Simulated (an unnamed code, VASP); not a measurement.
One calculation of CdHgS2, two programs

```
Cd Hg S
1.0
     1.79411    3.10749    0.00000
    -1.79411    3.10749    0.00000
     0.00000    0.00000    6.70392
Cd Hg S
1 1 2
Direct
  0.00000 0.00000 0.00000
  0.00000 0.00000 0.50000
  0.33330 0.33340 0.24500
  0.66670 0.66660 0.75500
```

Alike in both runs: task single point; functional PBE; k mesh 8 × 8 × 4; no spin polarisation.

```csv
,VASP,unnamed code
version,VASP 6.6.1,unnamed code
potentials or method,"VASP PAW PBE potentials, release 64 (Cd, Hg, S), cutoff 500 eV",PAW plane waves
occupations,"methfessel-paxton of order 1, width 0.0458 eV","cold, width 0.0458 eV"
valence electrons in the cell,36,52
```

```tsv
	VASP	unnamed code	unnamed code less VASP
pressure (GPa)	13.7	13.0	-0.67
traceless stress, the component that is largest in VASP (GPa)	-3.88	-3.97	-0.093
rms of the force components (eV/Å)	0.027	0.026	-0.0014
```

Atom by atom the forces differ by 0.001 eV/Å (rms over components). VASP's potentials hold 36 valence electrons a cell and the unnamed code's 52, so a difference there can come from the potentials and not from the codes. The unnamed code's warnings: structure snapped to symmetry.

Neither program's run includes spin-orbit coupling.
